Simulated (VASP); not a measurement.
Here is a VASP 6.6.1 calculation.

INCAR

```
ALGO = Normal
EDIFF = 1E-7
ENCUT = 520
GGA = PE
ISIF = 2
ISMEAR = 0
LASPH = True
LCHARG = False
LREAL = False
LWAVE = False
NBANDS = 17
NELM = 60
PREC = Accurate
SIGMA = 0.05
```

KPOINTS

```
k-points
0
Gamma
  12 12 10
```

The input POSCAR:

```
BiN
1.0
    3.4893699739      0.0000000000      0.0000000000
   -1.7446849870      3.0218830406      0.0000000000
    0.0000000000      0.0000000000      3.2651770091
Bi N
1 1
Direct
    0.0000000000      0.0000000000      0.0000000000
    0.6749396540      0.3498793079      0.5000000000
```

Potentials or basis: VASP PAW PBE potentials, release 64 (Bi_d, N).

Run with:

```bash
$ cat potpaw_PBE.64/Bi_d/POTCAR potpaw_PBE.64/N/POTCAR > POTCAR
$ mpirun -np 1 vasp_std > vasp.out
```

(1) Estimate the band gap on the k mesh.

(2) Estimate the pressure.

(3) Estimate the largest force.

## Answers

(1) zero (band 10 reaches 9.20 eV, above the bottom of band 11 at 6.68 eV).

(2) 0.0 GPa.

(3) 0.091 eV/Å.

Caveat: the cell differs from its parent crystal (atom 2 (N) moved 0.05 Å along y); spin-orbit coupling is left out, which moves the levels of the heavy elements.

Cost: the PBE single point behind this (2 atoms in its input) took 91 s of wall time on one MPI rank of Intel Xeon 6975P-C. The host was shared, so the time is rough.
